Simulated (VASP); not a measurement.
Si2Ge:

```
Si Ge
1.0
     2.84395   -2.46562    0.00000
     2.84395    2.46562    0.00000
    -1.91037    0.00000    7.08441
Si Ge
4 2
Direct
  0.37500 0.37500 0.62500
  0.70833 0.70833 0.95833
  0.29167 0.29167 0.04167
  0.62500 0.62500 0.37500
  0.04167 0.04167 0.29167
  0.95833 0.95833 0.70833
```

| Property | Result |
| --- | --- |
| Program | VASP 6.6.1 |
| Task | relaxation of cell and atoms |
| Functional | PBE |
| Potentials or basis | VASP PAW PBE potentials, release 64 (Si, Ge_d) |
| Cutoff | 600 eV |
| k mesh | 6 × 6 × 4 |
| Occupations | gaussian, width 0.1 eV |
| Spin | no spin polarisation |

At the start: pressure 0.4 GPa; volume 16.56 Å³/atom.

Question: How do energy, volume and symmetry change on relaxing?

Answer: Over 16 steps the energy falls by 17.4 meV/atom and the volume is 16.76 Å³/atom (+1.2 %); space group C2/m (No. 12, to 0.1 Å) before and after.

Step by step:
| step | energy change (eV) | largest force (eV/Å) | pressure (GPa) | volume (Å³) |
| --- | --- | --- | --- | --- |
| 1 | 0.0000 | 0.4914 | 0.40 | 99.35 |
| 2 | -0.0521 | 0.3717 | 0.08 | 99.94 |
| 3 | -0.0742 | 0.1985 | -0.16 | 100.46 |
| 4 | -0.0764 | 0.1751 | -0.29 | 100.67 |
| 5 | -0.0862 | 0.1241 | 0.21 | 100.23 |
| 6 | -0.0908 | 0.1183 | 0.63 | 99.81 |
| 7 | -0.0968 | 0.1071 | -0.07 | 100.52 |
| 8 | -0.0969 | 0.1034 | -0.33 | 100.78 |
| 9 | -0.0970 | 0.1051 | -0.27 | 100.70 |
| 10 | -0.0993 | 0.0899 | -0.06 | 100.53 |
| 11 | -0.1007 | 0.0755 | 0.14 | 100.35 |
| 12 | -0.0997 | 0.0710 | 0.60 | 99.97 |
| 13 | -0.1009 | 0.0699 | 0.21 | 100.24 |
| 14 | -0.1029 | 0.0517 | 0.12 | 100.34 |
| 15 | -0.1041 | 0.0520 | 0.04 | 100.49 |
| 16 | -0.1047 | 0.0350 | -0.03 | 100.57 |

Final structure:
```cif
data_structure
_symmetry_space_group_name_H-M 'P 1'
_symmetry_Int_Tables_number 1
_cell_length_a 3.7523
_cell_length_b 3.7523
_cell_length_c 7.4348
_cell_angle_alpha 100.400
_cell_angle_beta 100.400
_cell_angle_gamma 81.632
_cell_volume 100.57
loop_
_atom_site_label
_atom_site_type_symbol
_atom_site_fract_x
_atom_site_fract_y
_atom_site_fract_z
_atom_site_occupancy
Si1 Si 0.39350 0.39350 0.62675 1
Si2 Si 0.69593 0.69593 0.95817 1
Si3 Si 0.30407 0.30407 0.04183 1
Si4 Si 0.60650 0.60650 0.37325 1
Ge1 Ge 0.02673 0.02673 0.28657 1
Ge2 Ge 0.97327 0.97327 0.71343 1
```

Cost: the PBE cell relaxation behind this (6 atoms in its input) took 21 min (wall time) on one MPI rank of Intel Xeon 6975P-C (Granite Rapids). The command was `mpirun -np 1 vasp_std > vasp.out`. The host was shared, so the time is rough.
